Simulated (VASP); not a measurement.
# Cr (P6_3/mmc) in VASP: further runs

The runs below take Cr through relaxation of shape and atoms at fixed volume, relaxation of cell and atoms, with PBE.

All numbers are computed with VASP 6.6.1; they aren't measurements. Logs are shortened: lines on timing, memory, paths and dates and some standing lists are left out, and cuts for length are marked.

## (1) The cell of the first run

It takes space group P6_3/mmc (No. 194, hexagonal). The conventional cell has a = 2.272 Å, b = 2.272 Å, c = 4.056 Å, α = 90.00°, β = 90.00°, γ = 120.00°. Cr (site symmetry -6m2) has 12 Cr at 2.27 to 2.42 Å within 3.0 Å.

This isn't the form of Cr at room conditions, which is bcc.

## (2) Relaxation of shape and atoms at fixed volume, PBE

INCAR

```
SYSTEM = Cr
ALGO = Normal ; EDIFF = 1E-6
EDIFFG = -0.005 ; ENCUT = 600
GGA = PE ; IBRION = 2
ISIF = 4 ; ISMEAR = -1
LASPH = .True. ; LCHARG = .False.
LREAL = .False. ; LWAVE = .False.
NELM = 80 ; NSW = 50
PREC = Accurate ; SIGMA = 0.1
```

KPOINTS

```
k-points
0
Gamma
  17 17 9
  0 0 0
```

POSCAR

```
Cr
1.0
    2.2719001391      0.0000000000      0.0000000000
   -1.1359500695      1.9675232353      0.0000000000
    0.0000000000      0.0000000000      4.0559807863
Cr
2
Direct
    0.3333333333      0.6666666667      0.2500000000
    0.6666666667      0.3333333333      0.7500000000
```

Potentials or basis: VASP PAW PBE potentials, release 64 (Cr_pv).

Run with:

```bash
> cat potpaw_PBE.64/Cr_pv/POTCAR > POTCAR
> mpirun -np 1 vasp_std > vasp.out
```

OUTCAR:

```text
SYSTEM = Cr
   EDIFF = 1E-6
   EDIFFG = -0.005
   ENCUT = 600
   GGA = PE
   IBRION = 2
   ISIF = 4
   ISMEAR = -1
   LASPH = .True.
   LREAL = .False.
   NELM = 80
   NSW = 50
   PREC = Accurate

 ion  position               nearest neighbor table
   1  0.333  0.667  0.250-   2 2.42   2 2.42   2 2.42   2 2.42   2 2.42   2 2.42
   2  0.667  0.333  0.750-   1 2.42   1 2.42   1 2.42   1 2.42   1 2.42   1 2.42

  LATTYP: Found a hexagonal cell.
 ALAT       =     2.2719001391
 C/A-ratio  =     1.7852812791

  Lattice vectors:

 A1 = (   2.2719001391,   0.0000000000,   0.0000000000)
 A2 = (  -1.1359500695,   1.9675232353,   0.0000000000)
 A3 = (   0.0000000000,   0.0000000000,   4.0559807863)

Analysis of symmetry for initial positions (statically):
=====================================================================
 Subroutine PRICEL returns:
 Original cell was already a primitive cell.

 Routine SETGRP: Setting up the symmetry group for a
 hexagonal supercell.

 Subroutine GETGRP returns: Found 24 space group operations
 (whereof 12 operations were pure point group operations)
 out of a pool of 24 trial point group operations.

The static configuration has the point symmetry D_3d.
 The point group associated with its full space group is D_6h.

Analysis of symmetry for dynamics (positions and initial velocities):
=====================================================================
 Subroutine PRICEL returns:
 Original cell was already a primitive cell.

 Routine SETGRP: Setting up the symmetry group for a
 hexagonal supercell.

 Subroutine GETGRP returns: Found 24 space group operations
 (whereof 12 operations were pure point group operations)
 out of a pool of 24 trial point group operations.

The dynamic configuration has the point symmetry D_3d.
 The point group associated with its full space group is D_6h.

 Subroutine INISYM returns: Found 24 space group operations
 (whereof 12 operations are pure point group operations),
 and found     1 'primitive' translations

----------------------------------------------------------------------------------------

                                     Primitive cell

  volume of cell :      18.1303

  direct lattice vectors                    reciprocal lattice vectors
     2.271900139  0.000000000  0.000000000     0.440160191  0.254126605  0.000000000
    -1.135950069  1.967523235  0.000000000     0.000000000  0.508253210  0.000000000
     0.000000000  0.000000000  4.055980786     0.000000000  0.000000000  0.246549491

  length of vectors
     2.271900139  2.271900139  4.055980786     0.508253210  0.508253210  0.246549491

  position of ions in fractional coordinates (direct lattice)
     0.333333333  0.666666667  0.250000000
     0.666666667  0.333333333  0.750000000

  ion indices of the primitive-cell ions
   primitive index   ion index
                 1           1
                 2           2

----------------------------------------------------------------------------------------

 KPOINTS: k-points

Automatic generation of k-mesh.
 Grid dimensions read from file:
 generate k-points for:   17   17    9

 Generating k-lattice:

  Cartesian coordinates                     Fractional coordinates (reciprocal lattice)
     0.025891776  0.014948624  0.000000000     0.058823529 -0.000000000  0.000000000
     0.000000000  0.029897248  0.000000000     0.000000000  0.058823529  0.000000000
     0.000000000  0.000000000  0.027394388     0.000000000  0.000000000  0.111111111

  Length of vectors
     0.029897248  0.029897248  0.027394388

  Shift w.r.t. Gamma in fractional coordinates (k-lattice)
     0.000000000  0.000000000  0.000000000

 Subroutine IBZKPT returns following result:
 ===========================================

 Found    165 irreducible k-points:

 Following reciprocal coordinates:
            Coordinates               Weight
  0.000000  0.000000  0.000000      1.000000
  0.058824  0.000000  0.000000      6.000000
  0.117647 -0.000000  0.000000      6.000000
  0.176471 -0.000000  0.000000      6.000000
  0.235294 -0.000000  0.000000      6.000000
  0.294118  0.000000  0.000000      6.000000
[... 16 lines left out ...]
  0.411765  0.117647  0.000000     12.000000
  0.176471  0.176471  0.000000      6.000000
 [... further k-points ...]
   k-points           NKPTS =    165   k-points in BZ     NKDIM =    165   number of bands    NBANDS=     16
   number of dos      NEDOS =    301   number of ions     NIONS =      2
   total plane-waves  NPLWV =  10368
   dimension x,y,z NGX =    18 NGY =   18 NGZ =   32
   dimension x,y,z NGXF=    36 NGYF=   36 NGZF=   64
   ions per type =               2
   NGX,Y,Z   is equivalent  to a cutoff of  13.17, 13.17, 13.12 a.u.
   NGXF,Y,Z  is equivalent  to a cutoff of  26.34, 26.34, 26.23 a.u.
 SYSTEM =  Cr
   PREC   = accura    normal or accurate (medium, high low for compatibility)
   ISTART =      0    job   : 0-new  1-cont  2-samecut
   ICHARG =      2    charge: 1-file 2-atom 10-const
   ISPIN  =      1    spin polarized calculation?
   LNONCOLLINEAR =      F non collinear calculations
   LSORBIT =      F    spin-orbit coupling
   LASPH  =      T    aspherical Exc in radial PAW
   ENCUT  =  600.0 eV  44.10 Ry    6.64 a.u.   4.54  4.54  8.10*2*pi/ulx,y,z
   NELM   =     80;   NELMIN=  2; NELMDL= -5     # of ELM steps
   EDIFF  = 0.1E-05   stopping-criterion for ELM
   LREAL  =      F    real-space projection
   EDIFFG = -.5E-02   stopping-criterion for IOM
   NSW    =     50    number of steps for IOM
   IBRION =      2    ionic relax: 0-MD 1-quasi-New 2-CG
   NFREE  =      1    steps in history (QN), initial steepest desc. (CG)
   ISIF   =      4    stress and relaxation
   ISYM   =      2    0-nonsym 1-usesym 2-fastsym
   POTIM  = 0.5000    time-step for ionic-motion
   TEBEG  =    0.0;   TEEND  =   0.0 temperature during run
   PSTRESS=    0.0 pullay stress
   NELECT =      24.0000    total number of electrons
   NUPDOWN=      -1.0000    fix difference up-down
   EMIN   =  10.00;   EMAX   =-10.00  energy-range for DOS
   EFERMI =   0.00;   METHOD = LEGACY
   ISMEAR =    -1;   SIGMA  =   0.10  broadening in eV -4-tet -1-fermi 0-gaus
   EFERMI_NEDOS =   21; number of points for ismear=-14 and -15
   IALGO  =     38    algorithm
   IMIX   =      4    mixing-type and parameters
     AMIX     =   0.40;   BMIX     =  1.00
     AMIX_MAG =   1.60;   BMIX_MAG =  1.00
  volume/ion in A,a.u.               =       9.07        61.17
  Fermi-wavevector in a.u.,A,eV,Ry     =   1.797533  3.396845 43.962131  3.231125
  Thomas-Fermi vector in A             =   2.858856
   LORBIT       =      0    0 simple, 1 ext, 2 COOP (PROOUT), +10 PAW based schemes
   GGA     = PE    functional components
   LHFCALC =     F    Hartree Fock is set to
   AEXX    =    0.0000 exact exchange contribution
   IVDW    =     0    specifies the selected vdW correction
   LEPSILON=     F    determine dielectric tensor
   LRPA    =     F    only Hartree local field effects (RPA)
 conjugate gradient relaxation of ions
 non-spin polarized calculation
  energy-cutoff  :      600.00
  volume of cell :       18.13
 maximum number of plane-waves:       618
   NGX =  9   NGY =  9   NGZ = 17

--------------------------------------- Ionic step        1  -------------------------------------------

 number of electron      24.0000007 magnetization

 Free energy of the ion-electron system (eV)
  ---------------------------------------------------
  ext. energy  EPLUGINS =         0.00000000
  ---------------------------------------------------
  free energy    TOTEN  =       -16.68672066 eV

  energy without entropy =      -16.60738735  energy(sigma->0) =      -16.64705400

------------------------ aborting loop because EDIFF is reached ----------------------------------------

  FORCE on cell =-STRESS in cart. coord.  units (eV):
  Direction    XX          YY          ZZ          XY          YZ          ZX
  --------------------------------------------------------------------------------------
  -------------------------------------------------------------------------------------
  Total       13.1777452     13.1777452     11.8879297      0.0000000      0.0000000      0.0000000
  in kB     1164.5193037   1164.5193036   1050.5381112      0.0000000      0.0000000      0.0000000
  external PRESSURE =    1126.5255728 kB  Pullay stress =       0.0000000 kB
[... 57 lines left out ...]
  energy  without entropy=      -16.6072844373  energy(sigma->0) =      -16.65080620

--------------------------------------- Ionic step        3  -------------------------------------------

 number of electron      24.0000024 magnetization

 Free energy of the ion-electron system (eV)
  ---------------------------------------------------
  ext. energy  EPLUGINS =         0.00000000
  ---------------------------------------------------
  free energy    TOTEN  =       -16.69578116 eV

  energy without entropy =      -16.61126410  energy(sigma->0) =      -16.65352263

 E-fermi :  14.6149     XC(G=0): -15.1140

 val. band max:       14.6109084181   @ k =   0.1176   0.0588   0.3333
 cond. band min:      14.6192339898   @ k =   0.0588   0.0000   0.0000
 fundamental gap:      0.0083255717
 Fermi energy:        14.6148779795

 k-point     1 :       0.0000    0.0000    0.0000
  band No.  band energies     occupation
      1     -29.1374      2.00000
      2     -27.4381      2.00000
      3     -27.3473      2.00000
      4     -27.3473      2.00000
      5     -27.1837      2.00000
      6     -27.1837      2.00000
[... 8 lines left out ...]
     15      15.9184      0.00000
     16      15.9184      0.00000
[... 420 lines left out ...]
  band No.  band energies     occupation
      1     -28.6240      2.00000
      2     -28.4079      2.00000
      3     -28.3885      2.00000
      4     -27.7239      2.00000
      5     -27.5598      2.00000
      6     -27.5446      2.00000
[... 8 lines left out ...]
     15      17.0593      0.00000
     16      17.7016      0.00000

 [... further k-points ...]

------------------------ aborting loop because EDIFF is reached ----------------------------------------

  FORCE on cell =-STRESS in cart. coord.  units (eV):
  Direction    XX          YY          ZZ          XY          YZ          ZX
  --------------------------------------------------------------------------------------
  -------------------------------------------------------------------------------------
  Total       12.6661979     12.6661979     12.6630807      0.0000000      0.0000000      0.0000000
  in kB     1119.3137910   1119.3137909   1119.0383229      0.0000000      0.0000000      0.0000000
  external PRESSURE =    1119.2219683 kB  Pullay stress =       0.0000000 kB
[... 17 lines left out ...]
  FREE ENERGIE OF THE ION-ELECTRON SYSTEM (eV)
  ---------------------------------------------------
  free  energy   TOTEN  =       -16.6957811598 eV

  energy  without entropy=      -16.6112641005  energy(sigma->0) =      -16.65352263

 reached required accuracy - stopping structural energy minimisation
```

Run time: 92 s. Hardware: 1 thread of Intel Xeon Platinum 8259CL at 2.50GHz (Skylake/Cascade Lake), shared host; peak memory 0.17 GiB.

What came out:

```
Free energy               : -16.6958 eV
Energy gained by relaxing : 4.5 meV/atom
Ionic steps               : 3
Pressure after relaxing   : 111.9 GPa
Band gap on the k mesh    : zero (bands 12 and 13 overlap by 2.01 eV)
```

The path:
```tsv
step	energy change (eV)	largest force (eV/Å)	pressure (GPa)	volume (Å³)
1	0.0000	0.0000	112.65	18.13
2	-0.0076	0.0000	111.61	18.13
3	-0.0091	0.0000	111.92	18.13
```

Final structure:
```cif
data_structure
_symmetry_space_group_name_H-M 'P 1'
_symmetry_Int_Tables_number 1
_cell_length_a 2.2886
_cell_length_b 2.2886
_cell_length_c 3.9971
_cell_angle_alpha 90.000
_cell_angle_beta 90.000
_cell_angle_gamma 120.000
_cell_volume 18.13
loop_
_atom_site_label
_atom_site_type_symbol
_atom_site_fract_x
_atom_site_fract_y
_atom_site_fract_z
_atom_site_occupancy
Cr1 Cr 0.33333 0.66667 0.25000 1
Cr2 Cr 0.66667 0.33333 0.75000 1
```

Caveat: the run has no spin polarisation. Spin polarisation is off, so any magnetic state and its effect on volume and gap are missing.

(Part 1 of 2 ends here.)
